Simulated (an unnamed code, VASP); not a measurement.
Two plane-wave programs on PN

```xyz
8
Lattice="6.2489 0.0000 0.0000 0.0000 3.0449 0.0000 0.0000 0.0000 3.7389" Properties=species:S:1:pos:R:3 pbc="T T T"
P     0.4607    2.2837    3.0358
P     2.6638    0.7612    1.1663
P     3.5851    2.2837    2.5725
P     5.7882    0.7612    0.7031
N     0.9855    0.7612    1.9203
N     2.1390    2.2837    0.0509
N     4.1099    0.7612    3.6880
N     5.2634    2.2837    1.8186
```

Alike in both runs: task single point; functional PBE; k mesh 4 × 6 × 6; occupations gaussian, width 0.1 eV; collinear spin.

|  | VASP | unnamed code |
| --- | --- | --- |
| version | VASP 6.6.1 | unnamed code |
| potentials or method | VASP PAW PBE potentials, release 64 (P, N) | scalar-relativistic, plane waves, PAW |
| plane-wave cutoff (eV) | 520 | 420 |
| valence electrons in the cell | 40 | 40 |

```tsv
	VASP	unnamed code	unnamed code less VASP
gap on the k mesh at the Fermi level (eV)	none	none	-
pressure (GPa)	-0.6	0.1	+0.71
traceless stress, the component that is largest in VASP (GPa)	-0.28	-0.14	+0.138
rms of the force components (eV/Å)	0.006	0.005	-0.0011
net moment per atom (μB)	0.00	0.00	0.000
```

Atom by atom the forces differ by 0.010 eV/Å (rms over components). A gap of «none» marks a metal or a gap that the smearing closes. The functional is the same, so the differences come from potentials, cutoffs and numerics. The unnamed code's warnings: seeded moment not kept.

Cost of the runs:

- unnamed code: 26 s of wall time on 1 thread of an Arm Neoverse V1, started by `dft run input.yaml --threads 1 --pin off --max-ram 2560MiB --backend cpu --events-out ev --progress --plain --runs-dir out`.

Each time is that of a single run on a host shared with other jobs, which can slow it. A time includes anything else that the run computed. The unnamed code was a development build. These times show the scale of the cost.
